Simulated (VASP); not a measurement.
# Ge2Pd2C in VASP: single point with PBEsol+U

Aim: the single point of Ge2Pd2C with PBEsol+U.

Everything below comes from runs of VASP 6.6.1. Logs are shortened: lines on timing, memory, paths and dates and some standing lists are left out, and cuts for length are marked.

**1. The cell of the first run**

The typed cell holds 5 atoms: a = 3.146 Å, b = 3.146 Å, c = 7.908 Å, α = 90.00°, β = 90.00°, γ = 60.00°.

**2. Single point, PBEsol+U**

File INCAR:

```
SYSTEM = Ge2Pd2C
PREC = Accurate
ENCUT = 700
EDIFF = 1E-6
ISMEAR = -1
SIGMA = 0.1
LREAL = .False.
LASPH = .True.
NELM = 200
ALGO = Normal
ISIF = 2
LWAVE = .False.
LCHARG = .False.
LMAXMIX = 4
LDAU = .True.
LDAUTYPE = 2
LDAUL = -1 2 -1
LDAUU = 0 1.34 0
LDAUJ = 0 0 0
LDAUPRINT = 1
GGA = PS
NBANDS = 42
GGA_COMPAT = .False.
```

File KPOINTS:

```
regular mesh
0
Gamma
  7 7 3
  0 0 0
```

File POSCAR:

```
Ge2Pd2C
1.0
    1.5730220000      2.7245510000      0.0000000000
   -1.5730220000      2.7245510000      0.0000000000
    0.0000000000      0.0000000000      7.9077860000
Ge Pd C
2 2 1
Direct
    0.3333000000      0.3334000000      0.8343000000
    0.6667000000      0.6666000000      0.1657000000
    0.3333000000      0.3334000000      0.3547500000
    0.6667000000      0.6666000000      0.6452500000
    0.0000000000      0.0000000000      0.5000000000
```

Potentials or basis: VASP PAW PBE potentials, release 64 (Ge_d, Pd_sv_GW, C).

Command:

```console
cat potpaw_PBE.64/Ge_d/POTCAR potpaw_PBE.64/Pd_sv_GW/POTCAR potpaw_PBE.64/C/POTCAR > POTCAR
mpirun -np 1 vasp_std > vasp.out
```

OUTCAR:

```text
SYSTEM = Ge2Pd2C
   PREC = Accurate
   ENCUT = 700
   EDIFF = 1E-6
   ISMEAR = -1
   LREAL = .False.
   LASPH = .True.
   NELM = 200
   ISIF = 2
   GGA = PS

 ion  position               nearest neighbor table
   1  0.333  0.333  0.834-   4 2.35   4 2.35   4 2.35
   2  0.667  0.667  0.166-   3 2.35   3 2.35   3 2.35
   3  0.333  0.333  0.355-   5 2.15   5 2.15   5 2.15   2 2.35   2 2.35   2 2.35
   4  0.667  0.667  0.645-   5 2.15   5 2.15   5 2.15   1 2.35   1 2.35   1 2.35
   5  0.000  0.000  0.500-   4 2.15   3 2.15   4 2.15   3 2.15   4 2.15   3 2.15

  LATTYP: Found a hexagonal cell.
 ALAT       =     3.1460413799
 C/A-ratio  =     2.5135670657

  Lattice vectors:

 A1 = (   1.5730220000,  -2.7245510000,   0.0000000000)
 A2 = (   1.5730220000,   2.7245510000,   0.0000000000)
 A3 = (   0.0000000000,   0.0000000000,   7.9077860000)

Analysis of symmetry for initial positions (statically):
=====================================================================
 Subroutine PRICEL returns:
 Original cell was already a primitive cell.

 Routine SETGRP: Setting up the symmetry group for a
 hexagonal supercell.

 Subroutine GETGRP returns: Found  4 space group operations
 (whereof  4 operations were pure point group operations)
 out of a pool of 24 trial point group operations.

The static configuration has the point symmetry C_2h.

Analysis of symmetry for dynamics (positions and initial velocities):
=====================================================================
 Subroutine PRICEL returns:
 Original cell was already a primitive cell.

 Routine SETGRP: Setting up the symmetry group for a
 hexagonal supercell.

 Subroutine GETGRP returns: Found  4 space group operations
 (whereof  4 operations were pure point group operations)
 out of a pool of 24 trial point group operations.

The dynamic configuration has the point symmetry C_2h.

 Subroutine INISYM returns: Found  4 space group operations
 (whereof  4 operations are pure point group operations),
 and found     1 'primitive' translations

[... 186 lines left out ...]
spin component  2

  0.7645  0.0000 -0.0000 -0.0611 -0.0000
  0.0000  0.7146  0.0000  0.0000 -0.0611
 -0.0000  0.0000  0.7973 -0.0000  0.0000
 -0.0611  0.0000 -0.0000  0.7146  0.0000
 -0.0000 -0.0611  0.0000  0.0000  0.7645

 occupancies and eigenvectors

  o =  0.6735  v =  0.4792 -0.4248  0.0000  0.7131 -0.2854  0.0000  0.0000  0.0000  0.0000  0.0000      0.0000  0.0000  0.0000  0.0000  0.0000  0.0000  0.0000  0.0000  0.0000  0.0000
  o =  0.6735  v =  0.0000  0.0000  0.0000  0.0000  0.0000  0.4792 -0.4248  0.0000  0.7131 -0.2854      0.0000  0.0000  0.0000  0.0000  0.0000  0.0000  0.0000  0.0000  0.0000  0.0000
  o =  0.6736  v = -0.2854 -0.7131 -0.0000 -0.4248 -0.4792  0.0000  0.0000  0.0000  0.0000  0.0000      0.0000  0.0000  0.0000  0.0000  0.0000  0.0000  0.0000  0.0000  0.0000  0.0000
  o =  0.6736  v =  0.0000  0.0000  0.0000  0.0000  0.0000 -0.2854 -0.7131 -0.0000 -0.4248 -0.4792      0.0000  0.0000  0.0000  0.0000  0.0000  0.0000  0.0000  0.0000  0.0000  0.0000
  o =  0.7973  v =  0.0000  0.0000  0.0000  0.0000  0.0000  0.0003  0.0001  1.0000 -0.0003 -0.0001      0.0000  0.0000  0.0000  0.0000  0.0000  0.0000  0.0000  0.0000  0.0000  0.0000
  o =  0.7973  v =  0.0003  0.0001  1.0000 -0.0003 -0.0001  0.0000  0.0000  0.0000  0.0000  0.0000      0.0000  0.0000  0.0000  0.0000  0.0000  0.0000  0.0000  0.0000  0.0000  0.0000
  o =  0.8056  v =  0.0000  0.0000  0.0000  0.0000  0.0000 -0.3962  0.4901  0.0001  0.2662 -0.7293      0.0000  0.0000  0.0000  0.0000  0.0000  0.0000  0.0000  0.0000  0.0000  0.0000
  o =  0.8056  v = -0.3962  0.4901  0.0001  0.2662 -0.7293  0.0000  0.0000  0.0000  0.0000  0.0000      0.0000  0.0000  0.0000  0.0000  0.0000  0.0000  0.0000  0.0000  0.0000  0.0000
  o =  0.8056  v = -0.7294 -0.2662  0.0004  0.4901  0.3962  0.0000  0.0000  0.0000  0.0000  0.0000      0.0000  0.0000  0.0000  0.0000  0.0000  0.0000  0.0000  0.0000  0.0000  0.0000
  o =  0.8056  v =  0.0000  0.0000  0.0000  0.0000  0.0000 -0.7294 -0.2662  0.0004  0.4901  0.3962      0.0000  0.0000  0.0000  0.0000  0.0000  0.0000  0.0000  0.0000  0.0000  0.0000

 number of electron      67.9999996 magnetization

 Free energy of the ion-electron system (eV)
  ---------------------------------------------------
  ext. energy  EPLUGINS =         0.00000000
  ---------------------------------------------------
  free energy    TOTEN  =       -22.08439502 eV

  energy without entropy =      -21.99542731  energy(sigma->0) =      -22.03991117

 E-fermi :   8.9178     XC(G=0): -12.8616

 val. band max:        8.8379929583   @ k =   0.0000  -0.2857   0.3333
 cond. band min:       8.9296495982   @ k =  -0.1429   0.4286   0.3333
 fundamental gap:      0.0916566399
 Fermi energy:         8.9178337480

 k-point     1 :       0.0000    0.0000    0.0000
  band No.  band energies     occupation
      1     -76.6395      2.00000
      2     -76.6272      2.00000
      3     -42.5377      2.00000
      4     -42.4309      2.00000
      5     -42.3914      2.00000
      6     -42.3914      2.00000
[... 1069 lines left out ...]
     41      16.7566      0.00000
     42      18.3199      0.00000

 [... further k-points ...]

------------------------ aborting loop because EDIFF is reached ----------------------------------------

  FORCE on cell =-STRESS in cart. coord.  units (eV):
  Direction    XX          YY          ZZ          XY          YZ          ZX
  --------------------------------------------------------------------------------------
  -------------------------------------------------------------------------------------
  Total       11.6538827     11.6595410     12.1093615      0.0049226     -0.0030364      0.0052595
  in kB      275.4650991    275.5988450    286.2313401      0.1163573     -0.0717709      0.1243194
  external PRESSURE =     279.0984281 kB  Pullay stress =       0.0000000 kB

 VOLUME and BASIS-vectors are now :
 -----------------------------------------------------------------------------
  energy-cutoff  :      700.00
  volume of cell :       67.78
      direct lattice vectors                 reciprocal lattice vectors
     1.573022000  2.724551000  0.000000000     0.317859509  0.183516477  0.000000000
    -1.573022000  2.724551000  0.000000000    -0.317859509  0.183516477  0.000000000
     0.000000000  0.000000000  7.907786000     0.000000000  0.000000000  0.126457646

 POSITION                                       TOTAL-FORCE (eV/Angst)
 -----------------------------------------------------------------------------------
     -0.00016      1.81646      6.59747         0.001924     -0.001111      3.722584
      0.00016      3.63264      1.31032        -0.001924      0.001111     -3.722584
     -0.00016      1.81646      2.80529         0.002173     -0.001255      2.287014
      0.00016      3.63264      5.10250        -0.002173      0.001255     -2.287014
      0.00000      0.00000      3.95389        -0.000000      0.000000      0.000000
 -----------------------------------------------------------------------------------
    total drift:                               -0.000000      0.000000      0.000000

  FREE ENERGIE OF THE ION-ELECTRON SYSTEM (eV)
  ---------------------------------------------------
  free  energy   TOTEN  =       -22.0843950241 eV

  energy  without entropy=      -21.9954273083  energy(sigma->0) =      -22.03991117
```

OSZICAR:

```text
N       E                     dE             d eps       ncg     rms          rms(c)
DAV:   1     0.141617633368E+04    0.14162E+04   -0.40603E+04  4974   0.495E+03
DAV:   2     0.239295972782E+03   -0.11769E+04   -0.11351E+04  3800   0.131E+03
DAV:   3    -0.382331494252E+01   -0.24312E+03   -0.23294E+03  4804   0.432E+02
DAV:   4    -0.279600414475E+02   -0.24137E+02   -0.23148E+02  5232   0.149E+02
DAV:   5    -0.292133842532E+02   -0.12533E+01   -0.12378E+01  5440   0.372E+01    0.692E+01
DAV:   6    -0.262993983063E+02    0.29140E+01   -0.63399E+01  5912   0.102E+02    0.364E+01
DAV:   7    -0.232210900953E+02    0.30783E+01   -0.40748E+01  5872   0.816E+01    0.287E+01
DAV:   8    -0.227762670471E+02    0.44482E+00   -0.12065E+01  5832   0.189E+01    0.618E+00
DAV:   9    -0.220930535394E+02    0.68321E+00   -0.22807E+00  5554   0.132E+01    0.190E+00
DAV:  10    -0.220874946071E+02    0.55589E-02   -0.42720E-01  5520   0.643E+00    0.127E+00
DAV:  11    -0.220845336387E+02    0.29610E-02   -0.21259E-02  6256   0.170E+00    0.399E-01
DAV:  12    -0.220844091005E+02    0.12454E-03   -0.29567E-03  5936   0.402E-01    0.192E-01
DAV:  13    -0.220843935079E+02    0.15593E-04   -0.20440E-04  5526   0.157E-01    0.550E-02
DAV:  14    -0.220843961345E+02   -0.26266E-05   -0.21628E-05  5008   0.596E-02    0.327E-02
DAV:  15    -0.220843947918E+02    0.13427E-05   -0.46752E-06  3316   0.337E-02    0.283E-03
DAV:  16    -0.220843950241E+02   -0.23225E-06   -0.14185E-06  2376   0.138E-02
   1 F= -.22084395E+02 E0= -.22039911E+02  d E =-.889677E-01
```

stdout:

```text
POSCAR found type information on POSCAR GePdC
 POSCAR found :  3 types and       5 ions
 scaLAPACK will be used
 -----------------------------------------------------------------------------
|                                                                             |
|                                                                             |
|     You enforced a specific xc type in the INCAR file but a different       |
|     I HOPE YOU KNOW WHAT YOU ARE DOING!                                     |
|                                                                             |
 -----------------------------------------------------------------------------

 LDA part: xc-table for (Slater+PW92), standard interpolation
 POSCAR, INCAR and KPOINTS ok, starting setup
 FFT: planning ... GRIDC
 FFT: planning ... GRID_SOFT
 FFT: planning ... GRID
 WAVECAR not read
 entering main loop
```

Wall time 3.6 min (1 thread of Intel Xeon Platinum 8375C at 2.90GHz (Ice Lake), shared host); peak memory 0.36 GiB.

Results:

- Free energy: -22.0844 eV
- Pressure: 27.9 GPa
- Largest force: 3.723 eV/Å
- Band gap on the k mesh: zero (bands 34 and 35 overlap by 2.93 eV)

Forces on the atoms (eV/Å):
```
Ge   0.002 -0.001  3.723
Ge  -0.002  0.001 -3.723
Pd   0.002 -0.001  2.287
Pd  -0.002  0.001 -2.287
C    0.000  0.000  0.000
```

Eigenvalues of the final occupation matrices:
```csv
site,spin,trace,eigenvalues
site 3 d,1,3.76,0.67 0.67 0.80 0.81 0.81
site 3 d,2,3.76,0.67 0.67 0.80 0.81 0.81
site 4 d,1,3.76,0.67 0.67 0.80 0.81 0.81
site 4 d,2,3.76,0.67 0.67 0.80 0.81 0.81
```

Caveat: the cell stands under pressure; the PAW data sets were made with another functional, which shifts forces and pressure a little; U without spin polarisation on a metal has little footing; the U is typed as a test and isn't derived for this compound.

The gap in the log of VASP goes by the Fermi energy; the results here count the filled bands.